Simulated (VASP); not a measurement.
Ir3S: single point with LDA

Ir3S, a slab with vacuum:

```
Ir S
1.0
     2.73676    0.00000    0.00000
    -1.36838    2.37010    0.00000
     0.00000    0.00000   19.84258
Ir S
3 1
Direct
  0.66667 0.33333 0.20159
  0.33333 0.66667 0.31101
  0.00000 0.00000 0.42044
  0.00000 0.50000 0.52134
```

* Program: VASP 6.6.1
* Task: single point
* Functional: LDA
* Potentials or basis: VASP PAW LDA potentials, release 64 (Ir, S)
* Cutoff: 400 eV
* k mesh: 12 × 12 × 1
* Occupations: gaussian, width 0.1 eV
* Spin: no spin polarisation
* Dipole correction: yes
* Further INCAR settings: ALGO = Normal; EDIFF = 1e-06; NBANDS = 24; NELMDL = -8

The largest force is 0.632 eV/Å and the band gap on the k mesh is zero (an odd number of electrons rules out a gap without spin polarisation).

Forces on the atoms (eV/Å):
```
Ir   0.094  0.054  0.495
Ir  -0.034 -0.020 -0.631
Ir  -0.013 -0.008  0.580
S   -0.047 -0.027 -0.443
```

Levels at points of the mesh, in eV from the Fermi level:
| k point | band 12 | band 13 | band 14 | band 15 | band 16 | band 17 | band 18 | band 19 | band 20 | band 21 |
| --- | --- | --- | --- | --- | --- | --- | --- | --- | --- | --- |
| (0.00, 0.00, 0.00) | -3.07 | -3.06 | -1.97 | -1.39 | -0.97 | -0.78 | -0.26 | 0.37 | 0.47 | 2.57 |
| (0.50, 0.00, 0.00) | -1.86 | -1.20 | -0.20 | 0.69 | 0.71 | 0.91 | 1.11 | 1.31 | 1.51 | 3.12 |
| (0.00, 0.50, 0.00) | -1.74 | -0.20 | -0.09 | 0.26 | 0.66 | 0.70 | 0.95 | 1.44 | 2.33 | 3.15 |

It took 4 min on 1 thread of Intel(R) Xeon(R) Processor (Emerald Rapids) (shared host), peak memory 0.22 GiB.

Caveat: spin-orbit coupling is left out, which moves the levels of the heavy elements.
